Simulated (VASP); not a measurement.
## CdSe: relaxation of shape and atoms at fixed volume with PBE

The system is CdSe.

```
Cd Se
1.0
     4.52488    0.00000    0.00000
    -2.26244    3.91866    0.00000
     0.00000    0.00000    7.38446
Cd Se
2 2
Direct
  0.33333 0.66667 0.00458
  0.66667 0.33333 0.50458
  0.33333 0.66667 0.38042
  0.66667 0.33333 0.88042
```

- Program: VASP 6.6.1
- Task: relaxation of shape and atoms at fixed volume
- Functional: PBE
- Potentials or basis: VASP PAW PBE potentials, release 64 (Cd, Se)
- Cutoff: 600 eV
- k mesh: 12 × 12 × 6
- Occupations: gaussian, width 0.02 eV
- Spin: no spin polarisation
- Dipole correction: no
- Further INCAR settings: ALGO = Normal; EDIFF = 1e-06; IBRION = 2; EDIFFG = -0.01; NSW = 50; ISIF = 4

```yaml
Pressure_after_relaxing: -3.3 GPa
Largest_force_after_relaxing: 0.005 eV/Å
Band_gap_on_the_k_mesh: 0.33 eV
```

Forces in eV/Å, atoms in the order of the input:
```
Cd   0.000  0.000 -0.005
Cd   0.000  0.000 -0.005
Se   0.000  0.000  0.005
Se   0.000  0.000  0.005
```

Final structure:
```
Cd Se
1.0
     4.52488    0.00000    0.00000
    -2.26244    3.91866    0.00000
     0.00000    0.00000    7.38446
Cd Se
2 2
Direct
  0.33333 0.66667 0.00458
  0.66667 0.33333 0.50458
  0.33333 0.66667 0.38042
  0.66667 0.33333 0.88042
```

Levels at points of the mesh, in eV from the valence-band top:
```tsv
k point	band 14	band 15	band 16	band 17	band 18	band 19	band 20	band 21	band 22
(0.00, 0.00, 0.00)	-0.57	-0.57	-0.03	0.00	0.00	0.33	2.02	5.82	5.82
(0.50, 0.00, 0.00)	-3.07	-2.05	-1.40	-0.99	-0.57	2.87	3.27	4.79	5.60
(0.00, 0.00, 0.50)	-2.31	-0.30	-0.30	-0.30	-0.30	2.05	2.05	5.61	5.61
(0.50, 0.00, 0.50)	-3.51	-1.04	-1.04	-1.01	-1.01	2.80	2.80	4.78	4.78
```

Wall time 5.2 min on 1 thread of AMD EPYC 7R13 (shared host), peak memory 0.43 GiB.

Caveat: the relaxation stopped at its first step, so nothing moved; semilocal functionals underestimate gaps, and a narrow one can read as zero.
